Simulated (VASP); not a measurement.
# BiBrO (P4/nmm) in VASP: a series of runs, part 2 of 2

VASP 6.6.1.

## (5) Single point, LDA

This run uses another cell than the first one, of 22.21 Å³/atom.

The input, INCAR:

```
SYSTEM = BiBrO
PREC = Accurate
ENCUT = 520
EDIFF = 1E-7
ISMEAR = 0
SIGMA = 0.05
LREAL = .FALSE.
LASPH = .TRUE.
NELM = 60
ALGO = Normal
ISIF = 2
LWAVE = .FALSE.
LCHARG = .FALSE.
NBANDS = 37
```

The input, KPOINTS:

```
regular mesh
0
G
  8 8 4
  0 0 0
```

The input, POSCAR:

```
BiBrO
1.0
    4.0767000000      0.0000000000      0.0000000000
    0.0000000000      4.0767000000      0.0000000000
    0.0000000000      0.0000000000      8.0182000000
Bi Br O
2 2 2
Direct
    0.0000000000      0.5000000000      0.1575579020
    0.5000000000      0.0000000000      0.8424420980
    0.0000000000      0.5000000000      0.6517216503
    0.5000000000      0.0000000000      0.3482783497
    0.0000000000      0.0000000000      0.0000000000
    0.5000000000      0.5000000000      0.0000000000
```

Potentials or basis: VASP PAW LDA potentials, release 64 (Bi_d, Br, O).

Launch:

```
cat potpaw_LDA.64/Bi_d/POTCAR potpaw_LDA.64/Br/POTCAR potpaw_LDA.64/O/POTCAR > POTCAR
mpirun -np 1 vasp_std > vasp.out
```

OUTCAR:

```text
SYSTEM = BiBrO
   PREC = Accurate
   ENCUT = 520
   EDIFF = 1E-7
   ISMEAR = 0
   LREAL = .FALSE.
   LASPH = .TRUE.
   NELM = 60
   ISIF = 2

 ion  position               nearest neighbor table
   1  0.000  0.500  0.158-   5 2.40   6 2.40   5 2.40   6 2.40   4 3.26   4 3.26   4 3.26   4 3.26
                             2 3.83   2 3.83   2 3.83   2 3.83
   2  0.500  0.000  0.842-   5 2.40   6 2.40   6 2.40   5 2.40   3 3.26   3 3.26   3 3.26   3 3.26
                             1 3.83   1 3.83   1 3.83   1 3.83
   3  0.000  0.500  0.652-   2 3.26   2 3.26   2 3.26   2 3.26
   4  0.500  0.000  0.348-   1 3.26   1 3.26   1 3.26   1 3.26
   5  0.000  0.000  0.000-   1 2.40   2 2.40   1 2.40   2 2.40
   6  0.500  0.500  0.000-   1 2.40   2 2.40   2 2.40   1 2.40

  LATTYP: Found a simple tetragonal cell.
 ALAT       =     4.0767000000
 C/A-ratio  =     1.9668359212

  Lattice vectors:

 A1 = (   4.0767000000,   0.0000000000,   0.0000000000)
 A2 = (   0.0000000000,   4.0767000000,   0.0000000000)
 A3 = (   0.0000000000,   0.0000000000,   8.0182000000)

Analysis of symmetry for initial positions (statically):
=====================================================================
 Subroutine PRICEL returns:
 Original cell was already a primitive cell.

 Routine SETGRP: Setting up the symmetry group for a
 simple tetragonal supercell.

 Subroutine GETGRP returns: Found 16 space group operations
 (whereof  8 operations were pure point group operations)
 out of a pool of 16 trial point group operations.

The static configuration has the point symmetry D_2d.
 The point group associated with its full space group is D_4h.

Analysis of symmetry for dynamics (positions and initial velocities):
=====================================================================
 Subroutine PRICEL returns:
 Original cell was already a primitive cell.

[... 136 lines left out ...]
     AMIX_MAG =   1.60;   BMIX_MAG =  1.00
  volume/ion in A,a.u.               =      22.21       149.88
  Fermi-wavevector in a.u.,A,eV,Ry     =   1.226232  2.317243 20.458337  1.503645
  Thomas-Fermi vector in A             =   2.361241
   LORBIT       =      0    0 simple, 1 ext, 2 COOP (PROOUT), +10 PAW based schemes
   GGA     = CA    functional components
   LHFCALC =     F    Hartree Fock is set to
   AEXX    =    0.0000 exact exchange contribution
   IVDW    =     0    specifies the selected vdW correction
   LEPSILON=     F    determine dielectric tensor
   LRPA    =     F    only Hartree local field effects (RPA)
 non-spin polarized calculation
 Gauss-broadening in eV      SIGMA  =   0.05
  energy-cutoff  :      520.00
  volume of cell :      133.26
 maximum number of plane-waves:      3610
   NGX = 15   NGY = 15   NGZ = 29

 number of electron      55.9999983 magnetization

 Free energy of the ion-electron system (eV)
  ---------------------------------------------------
  ext. energy  EPLUGINS =         0.00000000
  ---------------------------------------------------
  free energy    TOTEN  =       -31.48187488 eV

  energy without entropy =      -31.48187488  energy(sigma->0) =      -31.48187488

 E-fermi :   3.4492     XC(G=0): -10.1141

 val. band max:        3.2164434860   @ k =   0.5000   0.0000   0.5000
 cond. band min:       5.0669690450   @ k =   0.0000   0.0000   0.5000
 fundamental gap:      1.8505255590
 Fermi energy:         3.4491953866

 k-point     1 :       0.0000    0.0000    0.0000
  band No.  band energies     occupation
      1     -18.8658      2.00000
      2     -18.7750      2.00000
      3     -18.7729      2.00000
      4     -18.7729      2.00000
      5     -18.7522      2.00000
      6     -18.7396      2.00000
[... 949 lines left out ...]
     36      12.1750      0.00000
     37      12.4681      0.00000

 [... further k-points ...]

------------------------ aborting loop because EDIFF is reached ----------------------------------------

  FORCE on cell =-STRESS in cart. coord.  units (eV):
  Direction    XX          YY          ZZ          XY          YZ          ZX
  --------------------------------------------------------------------------------------
  -------------------------------------------------------------------------------------
  Total       -8.3553799     -8.3553799     -5.3950246      0.0000000      0.0000000      0.0000000
  in kB     -100.4575056   -100.4575056    -64.8648799      0.0000000      0.0000000      0.0000000
  external PRESSURE =     -88.5932970 kB  Pullay stress =       0.0000000 kB

 VOLUME and BASIS-vectors are now :
 -----------------------------------------------------------------------------
  energy-cutoff  :      520.00
  volume of cell :      133.26
      direct lattice vectors                 reciprocal lattice vectors
     4.076700000  0.000000000  0.000000000     0.245296441  0.000000000  0.000000000
     0.000000000  4.076700000  0.000000000     0.000000000  0.245296441  0.000000000
     0.000000000  0.000000000  8.018200000     0.000000000  0.000000000  0.124716270

 POSITION                                       TOTAL-FORCE (eV/Angst)
 -----------------------------------------------------------------------------------
      0.00000      2.03835      1.26333         0.000000      0.000000     -0.923305
      2.03835      0.00000      6.75487        -0.000000      0.000000      0.923305
      0.00000      2.03835      5.22563        -0.000000     -0.000000      0.303210
      2.03835      0.00000      2.79257        -0.000000      0.000000     -0.303210
      0.00000      0.00000      0.00000        -0.000000      0.000000      0.000000
      2.03835      2.03835      0.00000        -0.000000      0.000000      0.000000
 -----------------------------------------------------------------------------------
    total drift:                                0.000000      0.000000     -0.000000

  FREE ENERGIE OF THE ION-ELECTRON SYSTEM (eV)
  ---------------------------------------------------
  free  energy   TOTEN  =       -31.4818748830 eV

  energy  without entropy=      -31.4818748830  energy(sigma->0) =      -31.48187488
```

OSZICAR:

```text
N       E                     dE             d eps       ncg     rms          rms(c)
DAV:   1     0.614563266104E+03    0.61456E+03   -0.27211E+04  3330   0.165E+03
DAV:   2     0.533449425774E+02   -0.56122E+03   -0.54092E+03  3487   0.444E+02
DAV:   3    -0.315792726475E+02   -0.84924E+02   -0.81846E+02  4006   0.178E+02
DAV:   4    -0.358499989939E+02   -0.42707E+01   -0.42341E+01  3799   0.418E+01
DAV:   5    -0.359930030844E+02   -0.14300E+00   -0.14295E+00  4472   0.809E+00    0.122E+01
DAV:   6    -0.319945462994E+02    0.39985E+01   -0.16249E+01  4540   0.386E+01    0.652E+00
DAV:   7    -0.315296707445E+02    0.46488E+00   -0.38091E+00  3650   0.107E+01    0.291E+00
DAV:   8    -0.314979464721E+02    0.31724E-01   -0.81244E-01  3889   0.418E+00    0.110E+00
DAV:   9    -0.314829271338E+02    0.15019E-01   -0.46110E-02  4695   0.155E+00    0.438E-01
DAV:  10    -0.314818618823E+02    0.10653E-02   -0.14400E-02  4108   0.861E-01    0.111E-01
DAV:  11    -0.314818694783E+02   -0.75960E-05   -0.66747E-04  3876   0.157E-01    0.487E-02
DAV:  12    -0.314818788082E+02   -0.93300E-05   -0.13797E-04  4098   0.616E-02    0.184E-02
DAV:  13    -0.314818755121E+02    0.32962E-05   -0.38165E-05  4478   0.345E-02    0.751E-03
DAV:  14    -0.314818748825E+02    0.62956E-06   -0.50417E-06  4168   0.150E-02    0.131E-03
DAV:  15    -0.314818748830E+02   -0.45657E-09   -0.48571E-07  3300   0.423E-03
   1 F= -.31481875E+02 E0= -.31481875E+02  d E =-.182762E-12
```

Run time: 2.8 min. Hardware: 1 thread of Intel Xeon Platinum 8488C (Sapphire Rapids), shared host; peak memory 0.31 GiB.

What came out:

```
Free energy            : -31.4819 eV
Pressure               : -8.9 GPa
Largest force          : 0.923 eV/Å
Band gap on the k mesh : 1.85 eV (least direct gap 1.96 eV)
```

Forces in eV/Å, atoms in the order of the input:
```
Bi   0.000  0.000 -0.923
Bi   0.000  0.000  0.923
Br   0.000  0.000  0.303
Br   0.000  0.000 -0.303
O    0.000  0.000  0.000
O    0.000  0.000  0.000
```

Stress tensor (GPa, compression positive):
```
-10.05   0.00   0.00
  0.00 -10.05   0.00
  0.00   0.00  -6.49
```

Caveat: the cell stands under tension; spin-orbit coupling is left out, which moves the levels of the heavy elements. A k mesh can miss the band edges.

## (6) Single point, LDA

This run uses another cell than the first one, of 19.44 Å³/atom.

The input, INCAR:

```
PREC     = Accurate       # precision mode
ENCUT    = 1340           # plane-wave cutoff, eV
EDIFF    = 1E-6           # SCF threshold, eV
ISMEAR   = 0              # smearing method
SIGMA    = 0.05           # smearing width, eV
LREAL    = F              # projectors in reciprocal space
LASPH    = T              # aspherical terms in the spheres
NELM     = 120            # most SCF steps
ALGO     = Normal         # electronic algorithm
ISIF     = 2              # what is computed and relaxed
LWAVE    = F              # write WAVECAR
LCHARG   = F              # write CHGCAR
NBANDS   = 37             # bands
GGA_COMPAT= F
```

The input, KPOINTS:

```
regular mesh
0
Gamma
  8 8 4
```

Edit POSCAR of step 5 so:

```diff
@@ -2,5 +2,5 @@
 1.0
-    4.0767000000      0.0000000000      0.0000000000
-    0.0000000000      4.0767000000      0.0000000000
-    0.0000000000      0.0000000000      8.0182000000
+    3.7532000000      0.0000000000      0.0000000000
+    0.0000000000      3.7532000000      0.0000000000
+    0.0000000000      0.0000000000      8.2811000000
 Bi Br O
```

Potentials or basis: VASP PAW LDA potentials, release 64 (Bi_d, Br, O_h).

Launch:

```
cat potpaw_LDA.64/Bi_d/POTCAR potpaw_LDA.64/Br/POTCAR potpaw_LDA.64/O_h/POTCAR > POTCAR
mpirun -np 1 vasp_std > vasp.out
```

Wall time 6 min (1 thread of Intel Xeon 6975P-C (Granite Rapids), shared host); peak memory 0.88 GiB.

Results (log left out):

* Free energy: -31.8071 eV
* Pressure: 3.5 GPa
* Largest force: 0.263 eV/Å
* Band gap on the k mesh: 2.33 eV (least direct gap 2.70 eV)

Forces in eV/Å, atoms in the order of the input:
```
Bi   0.000  0.000 -0.263
Bi   0.000  0.000  0.263
Br   0.000  0.000 -0.018
Br   0.000  0.000  0.018
O    0.000  0.000  0.000
O    0.000  0.000  0.000
```

Stress tensor (GPa, compression positive):
```
 5.55  0.00  0.00
 0.00  5.55  0.00
 0.00  0.00 -0.46
```

Levels at points of the mesh, in eV from the valence-band top:
| k point | band 24 | band 25 | band 26 | band 27 | band 28 | band 29 | band 30 | band 31 | band 32 | band 33 |
| --- | --- | --- | --- | --- | --- | --- | --- | --- | --- | --- |
| (0.00, 0.00, 0.00) | -1.39 | -1.39 | -1.06 | -1.06 | -0.65 | 2.56 | 3.28 | 4.82 | 4.82 | 6.40 |
| (0.50, 0.00, 0.00) | -1.62 | -0.80 | -0.80 | -0.23 | -0.23 | 4.13 | 4.13 | 4.86 | 4.86 | 5.80 |
| (0.50, 0.50, 0.00) | -1.76 | -1.29 | -1.29 | -0.95 | -0.95 | 2.88 | 2.88 | 4.79 | 4.79 | 6.07 |
| (0.00, 0.00, 0.50) | -1.41 | -1.40 | -0.83 | -0.83 | -0.37 | 2.33 | 2.69 | 4.58 | 4.58 | 6.68 |
| (0.50, 0.00, 0.50) | -1.31 | -0.81 | -0.81 | -0.33 | -0.33 | 3.99 | 3.99 | 4.90 | 4.90 | 5.70 |
| (0.50, 0.50, 0.50) | -2.53 | -1.60 | -1.60 | -0.95 | -0.95 | 3.72 | 3.72 | 5.20 | 5.20 | 5.22 |

Caveat: the stress differs along the axes, from -0 to 6 GPa; spin-orbit coupling is left out, which moves the levels of the heavy elements.

## (7) Summary

```csv
potentials or basis,cell,cutoff (eV),gap on the mesh (eV),pressure (GPa),largest force (eV/Å)
"VASP PAW LDA potentials, release 64 (Bi_d, Br, O)","a = 4.012, b = 4.012, c = 8.018 Å, 6 atoms",520,1.96,-6.7,0.71
"VASP PAW LDA potentials, release 64 (Bi_d, Br, O)","a = 4.077, b = 4.077, c = 7.887 Å, 6 atoms",520,1.79,-8.1,0.71
"VASP PAW LDA potentials, release 64 (Bi_d, Br, O)","a = 4.012, b = 4.012, c = 8.150 Å, 6 atoms",520,1.99,-7.6,0.94
"VASP PAW LDA potentials, release 64 (Bi_d, Br, O)","a = 4.077, b = 4.077, c = 8.018 Å, 6 atoms",520,1.85,-8.9,0.92
"VASP PAW LDA potentials, release 64 (Bi_d, Br, O_h)","a = 3.753, b = 3.753, c = 8.281 Å, 6 atoms",1340,2.33,3.5,0.26
```

Alike in all rows: task single point; level LDA; no spin polarisation; k mesh 8 × 8 × 4; smearing gaussian 0.05 eV.

Caveats: spin-orbit coupling is left out, which moves the levels of the heavy elements; the cell stands under tension (at least some runs); the stress differs along the axes, from -0 to 6 GPa (at least some runs).

Absolute energies hang on the potentials; compare differences alone.
